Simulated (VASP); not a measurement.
# Co (P6_3/mmc) in VASP: a series of runs

Aim: see how the results for Co move with the level of theory and the settings. Levels: RPBE+D3(BJ), BLYP+D3(BJ). Tasks: single point.

Everything below comes from runs of VASP 6.6.1. Logs are shortened: lines on timing, memory, paths and dates and some standing lists are left out, and cuts for length are marked.

## 1. The cell of the first run

The structure is hexagonal, space group P6_3/mmc (No. 194). Conventional cell: a = 2.454 Å, b = 2.454 Å, c = 8.034 Å, α = 90.00°, β = 90.00°, γ = 120.00°. Within 3.2 Å of Co (site symmetry -6m2) lie 12 Co at 2.45 to 2.46 Å. Co (site symmetry -3m) has 12 Co at 2.45 to 2.46 Å within 3.2 Å.

## 2. Single point, RPBE+D3(BJ), collinear spin, ferromagnetic start

Input file INCAR:

```
ALGO = Normal
EDIFF = 1E-6
ENCUT = 520
GGA = RP
ISIF = 2
ISMEAR = -1
ISPIN = 2
IVDW = 12
LASPH = T
LCHARG = F
LMAXMIX = 4
LORBIT = 11
LREAL = F
LWAVE = F
MAGMOM = 2 2 2 2
NBANDS = 30
NELM = 150
PREC = Accurate
SIGMA = 0.05
```

Input file KPOINTS:

```
k-points
0
Gamma
  12 12 4
```

Input file POSCAR:

```
Co
1.0
    2.4539803297      0.0000000000      0.0000000000
   -1.2269901649      2.1252093060      0.0000000000
    0.0000000000      0.0000000000      8.0339487160
Co
4
Direct
    0.6666666667      0.3333333333      0.7500000000
    0.0000000000      0.0000000000      0.5000000000
    0.3333333333      0.6666666667      0.2500000000
    0.0000000000      0.0000000000      0.0000000000
```

Potentials or basis: VASP PAW PBE potentials, release 64 (Co).

Launch:

```bash
$ cat potpaw_PBE.64/Co/POTCAR > POTCAR
$ mpirun -np 1 vasp_std > vasp.out
```

OUTCAR:

```text
EDIFF = 1E-6
   ENCUT = 520
   GGA = RP
   ISIF = 2
   ISMEAR = -1
   ISPIN = 2
   IVDW = 12
   LASPH = T
   LORBIT = 11
   LREAL = F
   NELM = 150
   PREC = Accurate
 IVDW          = 12

 ion  position               nearest neighbor table
   1  0.667  0.333  0.750-   2 2.46   4 2.46   2 2.46   4 2.46   2 2.46   4 2.46
   2  0.000  0.000  0.500-   1 2.46   3 2.46   1 2.46   3 2.46   1 2.46   3 2.46
   3  0.333  0.667  0.250-   2 2.46   4 2.46   2 2.46   4 2.46   2 2.46   4 2.46
   4  0.000  0.000  0.000-   1 2.46   3 2.46   1 2.46   3 2.46   1 2.46   3 2.46

  LATTYP: Found a hexagonal cell.
 ALAT       =     2.4539803297
 C/A-ratio  =     3.2738439745

  Lattice vectors:

 A1 = (   2.4539803297,   0.0000000000,   0.0000000000)
 A2 = (  -1.2269901649,   2.1252093060,   0.0000000000)
 A3 = (   0.0000000000,   0.0000000000,   8.0339487160)

Analysis of symmetry for initial positions (statically):
=====================================================================
 Subroutine PRICEL returns:
 Original cell was already a primitive cell.

 Routine SETGRP: Setting up the symmetry group for a
 hexagonal supercell.

 Subroutine GETGRP returns: Found 24 space group operations
 (whereof 12 operations were pure point group operations)
 out of a pool of 24 trial point group operations.

The static configuration has the point symmetry D_3d.
 The point group associated with its full space group is D_6h.

Analysis of symmetry for dynamics (positions and initial velocities):
=====================================================================
 Subroutine PRICEL returns:
 Original cell was already a primitive cell.

 Routine SETGRP: Setting up the symmetry group for a
 hexagonal supercell.

 Subroutine GETGRP returns: Found 24 space group operations
 (whereof 12 operations were pure point group operations)
 out of a pool of 24 trial point group operations.

The dynamic configuration has the point symmetry D_3d.
 The point group associated with its full space group is D_6h.

Analysis of structural, dynamic, and magnetic symmetry:
=====================================================================
 Subroutine PRICEL returns:
 Original cell was already a primitive cell.

 Routine SETGRP: Setting up the symmetry group for a
 hexagonal supercell.

 Subroutine GETGRP returns: Found 24 space group operations
 (whereof 12 operations were pure point group operations)
 out of a pool of 24 trial point group operations.

The overall configuration has the point symmetry D_3d.
 The point group associated with its full space group is D_6h.

 Subroutine INISYM returns: Found 24 space group operations
 (whereof 12 operations are pure point group operations),
 and found     1 'primitive' translations

----------------------------------------------------------------------------------------

                                     Primitive cell

  volume of cell :      41.8988

  direct lattice vectors                    reciprocal lattice vectors
     2.453980330  0.000000000  0.000000000     0.407501229  0.235270944  0.000000000
    -1.226990165  2.125209306  0.000000000     0.000000000  0.470541888  0.000000000
     0.000000000  0.000000000  8.033948716     0.000000000  0.000000000  0.124471793

  length of vectors
     2.453980330  2.453980330  8.033948716     0.470541888  0.470541888  0.124471793

  position of ions in fractional coordinates (direct lattice)
     0.666666667  0.333333333  0.750000000
     0.000000000  0.000000000  0.500000000
     0.333333333  0.666666667  0.250000000
     0.000000000  0.000000000  0.000000000

  ion indices of the primitive-cell ions
   primitive index   ion index
                 1           1
                 2           2
                 3           3
                 4           4

----------------------------------------------------------------------------------------

 KPOINTS: k-points

Automatic generation of k-mesh.
 Grid dimensions read from file:
 generate k-points for:   12   12    4

 Generating k-lattice:

  Cartesian coordinates                     Fractional coordinates (reciprocal lattice)
     0.033958436  0.019605912  0.000000000     0.083333333  0.000000000  0.000000000
     0.000000000  0.039211824  0.000000000     0.000000000  0.083333333  0.000000000
     0.000000000  0.000000000  0.031117948     0.000000000  0.000000000  0.250000000

  Length of vectors
     0.039211824  0.039211824  0.031117948

  Shift w.r.t. Gamma in fractional coordinates (k-lattice)
     0.000000000  0.000000000  0.000000000

 Subroutine IBZKPT returns following result:
 ===========================================

 Found     57 irreducible k-points:

 Following reciprocal coordinates:
            Coordinates               Weight
  0.000000  0.000000  0.000000      1.000000
  0.083333 -0.000000  0.000000      6.000000
  0.166667  0.000000  0.000000      6.000000
  0.250000 -0.000000  0.000000      6.000000
  0.333333 -0.000000  0.000000      6.000000
  0.416667 -0.000000  0.000000      6.000000
[... 16 lines left out ...]
  0.250000 -0.000000  0.250000     12.000000
  0.333333 -0.000000  0.250000     12.000000
 [... further k-points ...]
   k-points           NKPTS =     57   k-points in BZ     NKDIM =     57   number of bands    NBANDS=     30
   number of dos      NEDOS =    301   number of ions     NIONS =      4
   total plane-waves  NPLWV =  19440
   dimension x,y,z NGX =    18 NGY =   18 NGZ =   60
   dimension x,y,z NGXF=    36 NGYF=   36 NGZF=  120
   ions per type =               4
   NGX,Y,Z   is equivalent  to a cutoff of  12.19, 12.19, 12.42 a.u.
   NGXF,Y,Z  is equivalent  to a cutoff of  24.39, 24.39, 24.83 a.u.
 SYSTEM =  unknown system
   PREC   = accura    normal or accurate (medium, high low for compatibility)
   ISTART =      0    job   : 0-new  1-cont  2-samecut
   ICHARG =      2    charge: 1-file 2-atom 10-const
   ISPIN  =      2    spin polarized calculation?
   LNONCOLLINEAR =      F non collinear calculations
   LSORBIT =      F    spin-orbit coupling
   LASPH  =      T    aspherical Exc in radial PAW
   ENCUT  =  520.0 eV  38.22 Ry    6.18 a.u.   4.56  4.56 14.94*2*pi/ulx,y,z
   NELM   =    150;   NELMIN=  2; NELMDL= -5     # of ELM steps
   EDIFF  = 0.1E-05   stopping-criterion for ELM
   LREAL  =      F    real-space projection
   EDIFFG = 0.1E-04   stopping-criterion for IOM
   NSW    =      0    number of steps for IOM
   IBRION =     -1    ionic relax: 0-MD 1-quasi-New 2-CG
   NFREE  =      0    steps in history (QN), initial steepest desc. (CG)
   ISIF   =      2    stress and relaxation
   ISYM   =      2    0-nonsym 1-usesym 2-fastsym
   POTIM  = 0.5000    time-step for ionic-motion
   TEBEG  =    0.0;   TEEND  =   0.0 temperature during run
   PSTRESS=    0.0 pullay stress
   NELECT =      36.0000    total number of electrons
   NUPDOWN=      -1.0000    fix difference up-down
   EMIN   =  10.00;   EMAX   =-10.00  energy-range for DOS
   EFERMI =   0.00;   METHOD = LEGACY
   ISMEAR =    -1;   SIGMA  =   0.05  broadening in eV -4-tet -1-fermi 0-gaus
   EFERMI_NEDOS =   21; number of points for ismear=-14 and -15
   IALGO  =     38    algorithm
   IMIX   =      4    mixing-type and parameters
     AMIX     =   0.40;   BMIX     =  1.00
     AMIX_MAG =   1.60;   BMIX_MAG =  1.00
  volume/ion in A,a.u.               =      10.47        70.69
  Fermi-wavevector in a.u.,A,eV,Ry     =   1.556354  2.941083 32.956545  2.422238
  Thomas-Fermi vector in A             =   2.660162
   LORBIT       =     11    0 simple, 1 ext, 2 COOP (PROOUT), +10 PAW based schemes
   GGA     = RP    functional components
   LHFCALC =     F    Hartree Fock is set to
   AEXX    =    0.0000 exact exchange contribution
   IVDW    =    12    specifies the selected vdW correction
   LEPSILON=     F    determine dielectric tensor
   LRPA    =     F    only Hartree local field effects (RPA)
 spin polarized calculation
  energy-cutoff  :      520.00
  volume of cell :       41.90
 maximum number of plane-waves:      1151
   NGX =  9   NGY =  9   NGZ = 29

 number of electron      35.9999953 magnetization       6.5435016

 Free energy of the ion-electron system (eV)
  ---------------------------------------------------
  ext. energy  EPLUGINS =         0.00000000
  ---------------------------------------------------
  free energy    TOTEN  =       -25.93151055 eV

  energy without entropy =      -25.89787046  energy(sigma->0) =      -25.91469051

 E-fermi :  10.9701     XC(G=0): -13.5046

 val. band max:       10.9588247800   @ k =   0.1667   0.0833   0.0000
 cond. band min:      10.9746287174   @ k =   0.2500   0.0833   0.2500
 fundamental gap:      0.0158039373
 Fermi energy:        10.9700892501

 spin component 1

 k-point     1 :       0.0000    0.0000    0.0000
  band No.  band energies     occupation
      1       1.8019      1.00000
      2       4.0417      1.00000
      3       4.0697      1.00000
      4       5.5919      1.00000
      5       7.8262      1.00000
      6       7.8623      1.00000
[... 781 lines left out ...]
     29      25.9794      0.00000
     30      26.8314      0.00000

 [... further k-points ...]

 spin component 2

 k-point     1 :       0.0000    0.0000    0.0000
  band No.  band energies     occupation
      1       1.7725      1.00000
      2       4.1028      1.00000
      3       4.1048      1.00000
      4       6.5189      1.00000
      5       9.1792      1.00000
      6       9.2466      1.00000
[... 781 lines left out ...]
     29      26.3235      0.00000
     30      27.2053      0.00000

 [... further k-points ...]

------------------------ aborting loop because EDIFF is reached ----------------------------------------

 Edisp (eV)   -8.75649

 E8    (eV) :    -5.6781

  FORCE on cell =-STRESS in cart. coord.  units (eV):
  Direction    XX          YY          ZZ          XY          YZ          ZX
  --------------------------------------------------------------------------------------
  -------------------------------------------------------------------------------------
  Total      -4.19042    -4.19042    -5.26228     0.00000     0.00000     0.00000
  in kB    -160.23843  -160.23843  -201.22554     0.00000     0.00000     0.00000
  external pressure =     -173.90 kB  Pullay stress =        0.00 kB

 VOLUME and BASIS-vectors are now :
 -----------------------------------------------------------------------------
  energy-cutoff  :      520.00
  volume of cell :       41.90
      direct lattice vectors                 reciprocal lattice vectors
     2.453980330  0.000000000  0.000000000     0.407501229  0.235270944  0.000000000
    -1.226990165  2.125209306  0.000000000     0.000000000  0.470541888  0.000000000
     0.000000000  0.000000000  8.033948716     0.000000000  0.000000000  0.124471793

 POSITION                                       TOTAL-FORCE (eV/Angst)
 -----------------------------------------------------------------------------------
      1.22699      0.70840      6.02546         0.000000     -0.000000     -0.000000
      0.00000      0.00000      4.01697         0.000000      0.000000      0.000000
     -0.00000      1.41681      2.00849        -0.000000      0.000000     -0.000000
      0.00000      0.00000      0.00000         0.000000      0.000000      0.000000
 -----------------------------------------------------------------------------------
    total drift:                                0.000000     -0.000000      0.000000

  FREE ENERGIE OF THE ION-ELECTRON SYSTEM (eV)
  ---------------------------------------------------
  free  energy   TOTEN  =       -34.6880021575 eV

  energy  without entropy=      -34.6543620697  energy(sigma->0) =      -34.67118211

 total charge

# of ion       s       p       d       tot
------------------------------------------
    1        0.508   0.559   7.275   8.342
    2        0.509   0.555   7.284   8.347
    3        0.508   0.559   7.275   8.342
    4        0.509   0.555   7.284   8.347
--------------------------------------------------
tot          2.033   2.228  29.118  33.379

 magnetization (x)

# of ion       s       p       d       tot
------------------------------------------
    1       -0.014  -0.056   1.730   1.660
    2       -0.014  -0.053   1.706   1.639
    3       -0.014  -0.056   1.730   1.660
    4       -0.014  -0.053   1.706   1.639
--------------------------------------------------
tot         -0.057  -0.218   6.873   6.598
```

Run time: 73 s. Hardware: 1 thread of AMD EPYC 9R45 (Zen 5), shared host; peak memory 0.21 GiB.

Results:

| Item | Value |
| --- | --- |
| Free energy | -34.6880 eV |
| Pressure | -17.4 GPa |
| Net moment | 6.54 μB per cell |
| Site moments | Co +1.66, +1.64 (each value once) μB |
| Valence electrons inside the program's atomic spheres | Co 8.34, 8.35 (each value once) |
| Dispersion energy per atom | -2.189 eV |

Stress tensor (GPa, compression positive):
```
-16.02   0.00   0.00
  0.00 -16.02   0.00
  0.00   0.00 -20.12
```

Levels at points of the mesh, in eV from the Fermi level:
Spin up:
```csv
k point,band 20,band 21,band 22,band 23,band 24,band 25
"(0.00, 0.00, 0.00)",-1.22,-1.22,-0.82,-0.82,-0.30,6.43
"(0.50, 0.00, 0.00)",-0.54,0.28,1.42,2.57,3.21,7.24
"(0.00, 0.00, 0.50)",-1.71,-1.00,-1.00,-1.00,-1.00,9.45
"(0.50, 0.00, 0.50)",-0.57,1.28,1.28,2.90,2.90,7.58
```
Spin down:
```
           k point  band 11  band 12  band 13  band 14  band 15  band 16  band 17  band 18
(0.00, 0.00, 0.00)    -1.17    -0.87    -0.87    -0.83    -0.83    -0.39     0.07     0.07
(0.50, 0.00, 0.00)    -0.84    -0.10    -0.06     0.49     1.24     1.26     1.27     1.30
(0.00, 0.00, 0.50)    -1.08    -1.08    -0.97    -0.97    -0.97    -0.97     0.26     0.26
(0.50, 0.00, 0.50)    -0.87    -0.87    -0.25    -0.25     0.85     0.85     1.26     1.26
```

Caveat: the cell stands under tension; the dispersion term is far too large for a dense solid, which distorts pressure and volume; the PAW data sets were made with another functional, which shifts forces and pressure a little.

## 3. Single point, BLYP+D3(BJ), collinear spin, ferromagnetic start

Input file INCAR:

```
SYSTEM = Co
AGGAC = 1.0 ; AGGAX = 1.0
ALDAC = 0.0 ; ALDAX = 1.0
ALGO = Normal ; EDIFF = 1E-7
ENCUT = 520 ; GGA = B5
ISIF = 2 ; ISMEAR = -1
ISPIN = 2 ; IVDW = 12
LASPH = .True. ; LCHARG = .True.
LELF = .True. ; LMAXMIX = 4
LORBIT = 11 ; LREAL = .False.
LVHAR = .True. ; LWAVE = .False.
MAGMOM = 2 2 2 2 ; NBANDS = 30
NELM = 150 ; PREC = Accurate
SIGMA = 0.05 ; VDW_A1 = 0.4298
VDW_A2 = 4.2359 ; VDW_S6 = 1.0
VDW_S8 = 2.6996
```

Input file KPOINTS:

```
k-points
0
Gamma
  12 12 4
  0 0 0
```

POSCAR is that of step 2.

Potentials or basis: VASP PAW PBE potentials, release 64 (Co).

Launch:

```bash
$ cat potpaw_PBE.64/Co/POTCAR > POTCAR
$ mpirun -np 1 vasp_std > vasp.out
```

Run time: 1.9 min. Hardware: 1 thread of AMD EPYC 9R45 (Zen 5), shared host; peak memory 0.21 GiB.

Results (log left out):

* Free energy: -28.0006 eV
* Pressure: 2.4 GPa
* Net moment: 6.26 μB per cell
* Site moments: Co +1.58, +1.56 (each value once) μB
* Valence electrons inside the program's atomic spheres: Co 8.37
* Dispersion energy per atom: -0.989 eV

Stress tensor (GPa, compression positive):
```
3.55 0.00 0.00
0.00 3.55 0.00
0.00 0.00 0.14
```

Levels at points of the mesh, in eV from the Fermi level:
Spin up:
| k point | band 19 | band 20 | band 21 | band 22 | band 23 | band 24 |
| --- | --- | --- | --- | --- | --- | --- |
| (0.00, 0.00, 0.00) | -1.43 | -1.11 | -1.11 | -0.69 | -0.69 | -0.06 |
| (0.50, 0.00, 0.00) | -0.43 | -0.41 | 0.49 | 1.62 | 2.74 | 3.36 |
| (0.00, 0.00, 0.50) | -1.59 | -1.59 | -0.87 | -0.87 | -0.87 | -0.87 |
| (0.50, 0.00, 0.50) | -0.45 | -0.45 | 1.48 | 1.48 | 3.05 | 3.05 |
Spin down:
```
           k point  band 10  band 11  band 12  band 13  band 14  band 15  band 16  band 17  band 18  band 19
(0.00, 0.00, 0.00)    -1.22    -1.22    -0.93    -0.93    -0.89    -0.89    -0.04     0.00     0.00     0.37
(0.50, 0.00, 0.00)    -1.22    -0.86    -0.14    -0.11     0.75     1.18     1.21     1.21     1.24     1.30
(0.00, 0.00, 0.50)    -1.14    -1.14    -1.14    -1.03    -1.03    -1.03    -1.03     0.19     0.19     0.19
(0.50, 0.00, 0.50)    -0.92    -0.79    -0.79    -0.22    -0.22     0.80     0.80     1.20     1.20     1.31
```

Caveat: the PAW data sets were made with another functional, which shifts forces and pressure a little.

[end of part 1 of 2]
